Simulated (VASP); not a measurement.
A run of VASP 6.6.1:

INCAR

```
PREC = Accurate
ENCUT = 520
EDIFF = 1E-7
ISMEAR = -1
SIGMA = 0.01
LREAL = Auto
LASPH = T
NELM = 120
ALGO = Normal
ISIF = 2
LWAVE = F
LCHARG = F
GGA = PE
IBRION = 2
NSW = 90
EDIFFG = -0.02
NELECT = 272.0
GGA_COMPAT = F
NELMIN = 4
ISYM = -1
```

The input KPOINTS:

```
explicit points
1
Reciprocal
  0.25000000   0.25000000   0.25000000 1
```

File POSCAR:

```
Ga12O19
1.0
    0.0000000000      9.2496621800      0.0000000000
   -1.3977182400      0.0000000000      5.7085775500
    6.2279771500     -1.5416103600      0.0067278600
Ga O
12 19
Direct
    0.1138363500      0.6858077300      0.6830181200
    0.2194969800      0.3141922700      0.3169818800
    0.3033638300      0.2052623200      0.8201829700
    0.0299695100      0.7947376800      0.1798170300
    0.4471696900      0.6858077300      0.6830181200
    0.5528303100      0.3141922700      0.3169818800
    0.6366971600      0.2052623200      0.8201829700
    0.3633028400      0.7947376800      0.1798170300
    0.7805030200      0.6858077300      0.6830181200
    0.8861636500      0.3141922700      0.3169818800
    0.9700304900      0.2052623200      0.8201829700
    0.6966361700      0.7947376800      0.1798170300
    0.1680000300      0.7433109700      0.0080001600
    0.1653333100      0.2566890300      0.9919998400
    0.2754359000      0.4356700600      0.6526153800
    0.0578974400      0.5643299400      0.3473846200
    0.0544983700      0.1091575800      0.3269902200
    0.2788349600      0.8908424200      0.6730097800
    0.5013333600      0.7433109700      0.0080001600
    0.4986666400      0.2566890300      0.9919998400
    0.6087692300      0.4356700600      0.6526153800
    0.3912307700      0.5643299400      0.3473846200
    0.3878317000      0.1091575800      0.3269902200
    0.6121683000      0.8908424200      0.6730097800
    0.8346666900      0.7433109700      0.0080001600
    0.8319999700      0.2566890300      0.9919998400
    0.9421025600      0.4356700600      0.6526153800
    0.7245641000      0.5643299400      0.3473846200
    0.7211650400      0.1091575800      0.3269902200
    0.9455016300      0.8908424200      0.6730097800
    0.8940210000      0.9181060000      0.3641240000
```

Potentials or basis: VASP PAW PBE potentials, release 64 (Ga_d, O).

Run with:

```bash
$ cat potpaw_PBE.64/Ga_d/POTCAR potpaw_PBE.64/O/POTCAR > POTCAR
$ mpirun -np 1 vasp_std > vasp.out
```

Hardware: 1 thread of Intel(R) Xeon(R) Platinum 8259CL CPU @ 2.50GHz (Skylake/Cascade Lake) (shared host).

Task: How long does it take, and how much memory?

Result: Wall time 85 min on 1 thread of Intel(R) Xeon(R) Platinum 8259CL CPU @ 2.50GHz (Skylake/Cascade Lake) (shared host), peak memory 0.44 GiB. Counts: scf iterations 379, k points 1, ion steps 34.
